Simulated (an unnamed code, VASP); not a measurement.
Ga3O in VASP and in the unnamed code

```xyz
4
Lattice="3.8909 0.0000 0.0000 0.0000 3.8909 0.0000 0.0000 0.0000 3.8909" Properties=species:S:1:pos:R:3 pbc="T T T"
Ga    0.0000    1.9455    1.9455
Ga    1.9455    0.0000    1.9455
Ga    1.9455    1.9455    0.0000
O     0.0000    0.0000    0.0000
```

Alike in both runs: task single point; functional PBE; k mesh 6 × 6 × 6; occupations gaussian, width 0.1 eV; no spin polarisation.

|  | VASP | unnamed code |
| --- | --- | --- |
| version | VASP 6.6.1 | unnamed code |
| potentials or method | VASP PAW PBE potentials, release 64 (Ga_d, O) | scalar-relativistic, plane waves, PAW |
| plane-wave cutoff (eV) | 520 | 420 |
| valence electrons in the cell | 45 | 45 |

```csv
,VASP,unnamed code,unnamed code less VASP
gap on the k mesh at the Fermi level (eV),none,none,-
pressure (GPa),6.8,6.7,-0.10
```

A gap of «none» marks a metal or a gap that the smearing closes.

Time and hardware:

- unnamed code: 2.1 s of wall time on 1 thread of an Arm Neoverse V1, started by `dft run input.yaml --threads 1 --pin off --max-ram 2560MiB --backend cpu --events-out ev --progress --plain --runs-dir out`.

Each run was timed once on a shared host, so it is rough. A run may also have computed things that aren't shown. The unnamed code was a development build.
